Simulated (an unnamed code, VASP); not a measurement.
**Two plane-wave programs on Ta5Si**

```
Ta Si
1.0
     3.37167    0.00000    0.00000
     0.00000    3.37167    0.00000
     0.00000    0.00000    9.17216
Ta Si
5 1
Direct
  0.50000 0.50000 0.15092
  0.00000 0.00000 0.32058
  0.50000 0.50000 0.84908
  0.00000 0.00000 0.67942
  0.50000 0.50000 0.50000
  0.00000 0.00000 0.00000
```

Alike in both runs: functional PBE; k mesh 10 × 10 × 4; occupations gaussian, width 0.1 eV; no spin polarisation.

The unnamed code relaxed the structure, and its values are those at the end. VASP's run is a single point on that final structure, the one shown.

|  | VASP | unnamed code |
| --- | --- | --- |
| version | VASP 6.6.1 | unnamed code |
| potentials or method | VASP PAW PBE potentials, release 64 (Ta_pv, Si) | scalar-relativistic, plane waves, PAW |
| plane-wave cutoff (eV) | 520 | 420 |
| valence electrons in the cell | 59 | 69 |

```tsv
	VASP	unnamed code	unnamed code less VASP
gap on the k mesh at the Fermi level (eV)	none	none	-
pressure (GPa)	0.1	0.0	-0.11
```

A gap of «none» marks a metal or a gap that the smearing closes. VASP's potentials hold 59 valence electrons a cell and the unnamed code's 69, so a difference there can come from the potentials and not from the codes.

Spin-orbit coupling is off throughout.

Cost of the runs:

- unnamed code: 64 s of wall time on 1 thread of an Intel Xeon Platinum 8488C (Sapphire Rapids), started by `dft run input.yaml --threads 1 --pin off --max-ram 2560MiB --backend cpu --events-out ev --progress --plain --runs-dir out`.

Each time is that of a single run on a shared host, so it is rough. The unnamed code's time covers its whole relaxation, of 5 steps. The unnamed code was a development build. These times show the scale of the cost.
